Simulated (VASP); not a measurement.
Set up this calculation in VASP 6.6.1, as the native input.

* Task: single point
* Functional: PBE
* Potentials or basis: VASP PAW PBE potentials, release 64 (Tb_3, Sb, O), 4f in core
* Cutoff: 600 eV
* k mesh: 10 × 10 × 10
* Occupations: gaussian, width 0.1 eV
* Spin: no spin polarisation
* Dipole correction: no
* Further INCAR settings: ALGO = Normal; EDIFF = 1e-06; NBANDS = 28

The structure of TbSbO4 lies in POSCAR:

```
TbSbO4
1.0
    0.0000000000      3.3572841479      3.3572841479
    3.3572841479      0.0000000000      3.3572841479
    3.3572841479      3.3572841479      0.0000000000
Tb Sb O
1 1 4
Direct
    0.0000000000      0.0000000000      0.0000000000
    0.7500000000      0.7500000000      0.7500000000
    0.8807324163      0.3730891946      0.3730891946
    0.3730891946      0.3730891946      0.3730891946
    0.3730891946      0.8807324163      0.3730891946
    0.3730891946      0.3730891946      0.8807324163
```

The cell was generated, and may not be a known phase.

One way to write it, as run:

INCAR

```
PREC     = Accurate       # precision mode
ENCUT    = 600            # plane-wave cutoff, eV
EDIFF    = 1E-6           # SCF threshold, eV
ISMEAR   = 0              # smearing method
SIGMA    = 0.1            # smearing width, eV
LREAL    = F              # projectors in reciprocal space
LASPH    = T              # aspherical terms in the spheres
NELM     = 200            # most SCF steps
ALGO     = Normal         # electronic algorithm
ISIF     = 2              # what is computed and relaxed
LWAVE    = F              # write WAVECAR
LCHARG   = F              # write CHGCAR
GGA      = PE             # functional
NBANDS   = 28             # bands
GGA_COMPAT= F            
LMAXMIX  = 6              # l up to which the mixer works
```

KPOINTS

```
regular mesh
0
Gamma
  10 10 10
```

Potentials or basis: VASP PAW PBE potentials, release 64 (Tb_3, Sb, O), 4f in core.

Run with:

```sh
$ cat potpaw_PBE.64/Tb_3/POTCAR potpaw_PBE.64/Sb/POTCAR potpaw_PBE.64/O/POTCAR > POTCAR
$ mpirun -np 1 vasp_std > vasp.out
```

Results of the run:

* Pressure: -0.8 GPa
* Largest force: 0.010 eV/Å
* Band gap on the k mesh: zero (bands 19 and 20 overlap by 0.49 eV)

Caveat: spin-orbit coupling is left out, which moves the levels of the heavy elements; the 4f electrons are frozen in the core, so they carry no moment and show no levels; the run has no spin polarisation.

Wall time 4.3 min on 1 thread of Intel Xeon 8259CL (shared host), peak memory 0.32 GiB.
